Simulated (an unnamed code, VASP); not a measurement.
**Two plane-wave programs on Zn**

INCAR

```
PREC     = Accurate       # precision mode
ENCUT    = 520            # plane-wave cutoff, eV
EDIFF    = 1E-6           # SCF threshold, eV
ISMEAR   = -1             # smearing method
SIGMA    = 0.2            # smearing width, eV
LREAL    = False          # projectors in reciprocal space
LASPH    = True           # aspherical terms in the spheres
NELM     = 100            # most SCF steps
ALGO     = Normal         # electronic algorithm
ISIF     = 2              # what is computed and relaxed
LWAVE    = False          # write WAVECAR
LCHARG   = True           # write CHGCAR
LDIPOL   = True         
IDIPOL   = 3            
DIPOL    = 0.5 0.5 0.500
GGA      = PE             # functional
LELF     = True           # ELF
LVHAR    = True         
LVACPOTAV= True         
NBANDS   = 84             # bands
LUSENCCL = False
```

The input KPOINTS:

```
regular mesh
0
Gamma
  21 21 1
```

The input POSCAR:

```
Zn
1.0
    2.6700000000      0.0000000000      0.0000000000
   -1.3350000000      2.3122878281      0.0000000000
    0.0000000000      0.0000000000     42.3130000000
Zn
12
Direct
    0.6666666667      0.3333333333      0.2359322194
    0.3333333333      0.6666666667      0.1772504904
    0.6666666667      0.3333333333      0.3532956775
    0.3333333333      0.6666666667      0.2946139484
    0.6666666667      0.3333333333      0.4706591355
    0.3333333333      0.6666666667      0.4119774065
    0.6666666667      0.3333333333      0.5880225935
    0.3333333333      0.6666666667      0.5293408645
    0.6666666667      0.3333333333      0.7053860516
    0.3333333333      0.6666666667      0.6467043225
    0.6666666667      0.3333333333      0.8227495096
    0.3333333333      0.6666666667      0.7640677806
```

Input for the unnamed code:

```yaml
crystal:
  lattice:
    - [2.67, 0.0, 0.0]
    - [-1.335, 2.3122878281, 0.0]
    - [0.0, 0.0, 42.313]
  atoms:
    - { symbol: Zn, position: [0.6666666667, 0.3333333333, 0.2359322194] }
    - { symbol: Zn, position: [0.3333333333, 0.6666666667, 0.1772504904] }
    - { symbol: Zn, position: [0.6666666667, 0.3333333333, 0.3532956775] }
    - { symbol: Zn, position: [0.3333333333, 0.6666666667, 0.2946139484] }
    - { symbol: Zn, position: [0.6666666667, 0.3333333333, 0.4706591355] }
    - { symbol: Zn, position: [0.3333333333, 0.6666666667, 0.4119774065] }
    - { symbol: Zn, position: [0.6666666667, 0.3333333333, 0.5880225935] }
    - { symbol: Zn, position: [0.3333333333, 0.6666666667, 0.5293408645] }
    - { symbol: Zn, position: [0.6666666667, 0.3333333333, 0.7053860516] }
    - { symbol: Zn, position: [0.3333333333, 0.6666666667, 0.6467043225] }
    - { symbol: Zn, position: [0.6666666667, 0.3333333333, 0.8227495096] }
    - { symbol: Zn, position: [0.3333333333, 0.6666666667, 0.7640677806] }
hamiltonian:
  xc: pbe
  pseudopotentials: { kind: paw }
kpoints:
  mp_grid: { grid: [21, 21, 1] }
scf:
  occupations: { method: fermi_dirac, width: 0.2 }
  convergence: { dr2_threshold: 1.0e-07 }
basis:
  ecutwfc: 425
output:
  forces: true
efield:
  axis: 3
  dipole_correction: true
  ramp_width: 0.04
```

Alike in both runs: task single point; functional PBE; k mesh 21 × 21 × 1; occupations fermi-dirac, width 0.2 eV; no spin polarisation.

```csv
,VASP,unnamed code
version,VASP 6.6.1,unnamed code
potentials or method,"VASP PAW PBE potentials, release 64 (Zn)","scalar-relativistic, plane waves, PAW"
plane-wave cutoff (eV),520,425
valence electrons in the cell,144,144
```

VASP gave:

```
rms of the force components (eV/Å)         : 0.016
work function, face that differs most (eV) : 4.09
```

Problem. What did the unnamed code give for the same quantities?

Solution. rms of the force components (eV/Å): 0.015; work function, face that differs most (eV): 4.09.

Atom by atom the forces differ by 0.002 eV/Å (rms over components). The functional is the same, so the differences come from potentials, cutoffs and numerics.

Time and hardware:

|  | unnamed code | VASP |
| --- | --- | --- |
| wall time | 38 s | not given |
| run on | 4 threads | 1 MPI rank |
| processor | Intel Xeon at 2.5 GHz (Skylake/Cascade Lake) | AMD EPYC 7R13 (Zen 3) |
| GPUs | none | 1 NVIDIA H100 GPU |
| launch command | `dft run input.yaml --threads 4 --pin off --max-ram 12288MiB --backend cpu --events-out ev --progress --plain --runs-dir out` | `mpirun -np 1 vasp_std > vasp.out` |

Each run was timed once on a shared host, so it is rough. A time includes anything else that the run computed. The unnamed code was a development build.
